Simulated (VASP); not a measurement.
A run of VASP 6.6.1 is set up as follows.

Contents of POSCAR:

```
Hf2S
1.0
    3.4321507951      0.0000000000      0.0000000000
   -1.7160753976      2.9723297782      0.0000000000
    0.0000000000      0.0000000000     11.6352823093
Hf S
4 2
Direct
    0.6666666667      0.3333333333      0.8997311472
    0.3333333333      0.6666666667      0.3997311472
    0.6666666667      0.3333333333      0.6002688528
    0.3333333333      0.6666666667      0.1002688528
    0.0000000000      0.0000000000      0.7500000000
    0.0000000000      0.0000000000      0.2500000000
```

INCAR.step1

```
  ALGO = Normal
  EDIFF = 1E-4
  ENCUT = 520
  GGA = PE
  ISMEAR = 0
  LASPH = T
  LCHARG = F
  LREAL = F
  LWAVE = T
  NBANDS = 35
  NELM = 80
  PREC = Accurate
  SIGMA = 0.1
```

File INCAR.step2:

```
  ALGO = Normal
  EDIFF = 1E-7
  ENCUT = 520
  ISIF = 2
  ISMEAR = 0
  ISTART = 1
  LASPH = T
  LCHARG = F
  LMIXTAU = T
  LREAL = F
  LWAVE = F
  METAGGA = R2SCAN
  NBANDS = 35
  NELM = 80
  PREC = Accurate
  SIGMA = 0.1
```

Contents of KPOINTS:

```
k-points
0
Gamma
  12 12 4
```

Potentials or basis: VASP PAW PBE potentials, release 64 (Hf_pv, S).

Command:

```sh
$ cat potpaw_PBE.64/Hf_pv/POTCAR potpaw_PBE.64/S/POTCAR > POTCAR
$ cp INCAR.step1 INCAR
$ mpirun -np 1 vasp_std > vasp.out
$ cp INCAR.step2 INCAR
$ mpirun -np 1 vasp_std > vasp.out
```

(1) Predict the largest force.

(2) Predict the band gap on the k mesh.

(3) Estimate the pressure.

Answers

(1) 0.066 eV/Å.

(2) zero (bands 26 and 27 overlap by 0.80 eV).

(3) -3.3 GPa.

Caveat: the cell differs from its parent crystal (biaxial strain in the a-b plane: +1.5 %); the cell stands under tension; the PAW data sets were made with another functional, which shifts forces and pressure a little; spin-orbit coupling is left out, which moves the levels of the heavy elements.

The r2SCAN single point behind this (6 atoms in its input) needed 10 min on one MPI rank of Intel Xeon 6975P-C (Granite Rapids). The host was shared with other jobs, which can slow a run.
